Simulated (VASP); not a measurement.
Input of a VASP 6.6.1 run:

Contents of INCAR:

```
SYSTEM = Si3N4
ALGO     = Normal         ! electronic algorithm
EDIFF    = 1E-6           ! SCF threshold, eV
ENCUT    = 600            ! plane-wave cutoff, eV
GGA      = PS             ! functional
GGA_COMPAT= .False.      
ISIF     = 2              ! what is computed and relaxed
ISMEAR   = 0              ! smearing method
LASPH    = .True.         ! aspherical terms in the spheres
LCHARG   = .True.         ! write CHGCAR
LELF     = .True.         ! ELF
LREAL    = .False.        ! projectors in reciprocal space
LVHAR    = .True.       
LWAVE    = .False.        ! write WAVECAR
NBANDS   = 45             ! bands
NELECT   = 63.0         
NELM     = 120            ! most SCF steps
PREC     = Accurate       ! precision mode
SIGMA    = 0.02           ! smearing width, eV
```

The input KPOINTS:

```
k-points
0
Gamma
  6 6 6
  0 0 0
```

Contents of POSCAR:

```
Si3N4
1.0
    0.0000000000      3.8719875248      3.8719875248
    3.8719875248      0.0000000000      3.8719875248
    3.8719875248      3.8719875248      0.0000000000
Si N
6 8
Direct
    0.1250000000      0.1250000000      0.6250000000
    0.1250000000      0.6250000000      0.1250000000
    0.6250000000      0.1250000000      0.1250000000
    0.1250000000      0.1250000000      0.1250000000
    0.7500000000      0.7500000000      0.7500000000
    0.5000000000      0.5000000000      0.5000000000
    0.3675495650      0.3675495650      0.3675495650
    0.3526486951      0.8824504350      0.8824504350
    0.8824504350      0.8824504350      0.3526486951
    0.8824504350      0.3526486951      0.8824504350
    0.3675495650      0.3675495650      0.8973513049
    0.3675495650      0.8973513049      0.3675495650
    0.8824504350      0.8824504350      0.8824504350
    0.8973513049      0.3675495650      0.3675495650
```

Potentials or basis: VASP PAW PBE potentials, release 64 (Si, N).

The run is started by

```console
$ cat potpaw_PBE.64/Si/POTCAR potpaw_PBE.64/N/POTCAR > POTCAR
$ mpirun -np 1 vasp_std > vasp.out
```

(1) What does it give for the largest force?

## Answers

(1) 0.077 eV/Å.

Caveat: the cell carries a net charge on a neutralising background, which shifts energy and pressure; the PAW data sets were made with another functional, which shifts forces and pressure a little; an odd number of electrons without spin polarisation forces a metal; a magnetic or distorted state may lie lower.

Run time: the PBEsol single point behind this (14 atoms in its input) took 3.8 min on one MPI rank of Intel Xeon (Emerald Rapids). The host was shared with other jobs, which can slow a run.
